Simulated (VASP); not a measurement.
Write the native input for VASP 6.6.1 that does the following.

* Task: single point
* Functional: PBE
* Potentials or basis: VASP PAW PBE potentials, release 64 (Sc_sv)
* Cutoff: 520 eV
* k mesh: 13 × 13 × 13
* Occupations: fermi-dirac, width 0.03 eV
* Spin: no spin polarisation
* Dipole correction: no
* Further INCAR settings: ALGO = Normal; EDIFF = 1e-06; NBANDS = 12

The structure of Sc lies in POSCAR:

```
Sc
1.0
    0.0000000000      2.2860404442      2.2860404442
    2.2860404442      0.0000000000      2.2860404442
    2.2860404442      2.2860404442      0.0000000000
Sc
1
Direct
    0.0000000000      0.0000000000      0.0000000000
```

This cell differs from its parent crystal: volume scaled by 0.97.

The input as run:

INCAR

```
PREC = Accurate
ENCUT = 520
EDIFF = 1E-6
ISMEAR = -1
SIGMA = 0.03
LREAL = False
LASPH = True
NELM = 80
ALGO = Normal
ISIF = 2
LWAVE = False
LCHARG = False
GGA = PE
NBANDS = 12
```

KPOINTS

```
Automatic mesh
0
Gamma
  13 13 13
```

Potentials or basis: VASP PAW PBE potentials, release 64 (Sc_sv).

Run with:

```sh
$ cat potpaw_PBE.64/Sc_sv/POTCAR > POTCAR
$ mpirun -np 1 vasp_std > vasp.out
```

It gave:

```
Pressure : 1.7 GPa
```

Wall time 8.8 s on 1 thread of Intel(R) Xeon(R) 6975P-C (Granite Rapids), on a shared host, peak memory 0.14 GiB.
